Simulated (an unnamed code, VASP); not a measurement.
**Si in VASP and in the unnamed code**

```
Si
1.0
     0.00000    2.70087    2.70087
     2.70087    0.00000    2.70087
     2.70087    2.70087    0.00000
Si
2
Direct
  0.00000 0.00000 0.00000
  0.25000 0.25000 0.25000
```

Alike in both runs: task relaxation of cell and atoms; functional LDA; k mesh 10 × 10 × 10; occupations gaussian, width 0.02 eV; no spin polarisation.

|  | VASP | unnamed code |
| --- | --- | --- |
| version | VASP 6.6.1 | unnamed code |
| potentials or method | VASP PAW LDA potentials, release 64 (Si), cutoff 500 eV | scalar-relativistic, plane waves, PAW |
| valence electrons in the cell | 8 | 8 |

|  | VASP | unnamed code | unnamed code less VASP |
| --- | --- | --- | --- |
| gap on the k mesh at the Fermi level, each at its own relaxed structure (eV) | 0.45 | 0.46 | +0.002 |
| relaxed volume (Å³/atom) | 19.71 | 19.70 | -0.012 |
| relaxed cell length with the largest relative difference (Å) | 3.820 | 3.820 | -0.0008 |

LDA's correlation is that of Perdew and Zunger in VASP and of Perdew and Wang (1992) in the unnamed code.

Run times:

|  | VASP | unnamed code |
| --- | --- | --- |
| wall time | not given | 4.9 s |
| run on | 1 core | 2 threads |
| processor | Intel Xeon Platinum 8375C (Ice Lake) | Intel Xeon at 2.3 GHz |
| launch command | `mpirun -np 1 vasp_std > vasp.out` | `dft run input.yaml --threads 2 --pin off --max-ram 6144MiB --backend cpu --events-out ev --progress --plain --runs-dir out` |

Each run was timed once on a host shared with other jobs, which can slow it. The unnamed code's time covers its whole relaxation, of 2 steps. The unnamed code was a development build.
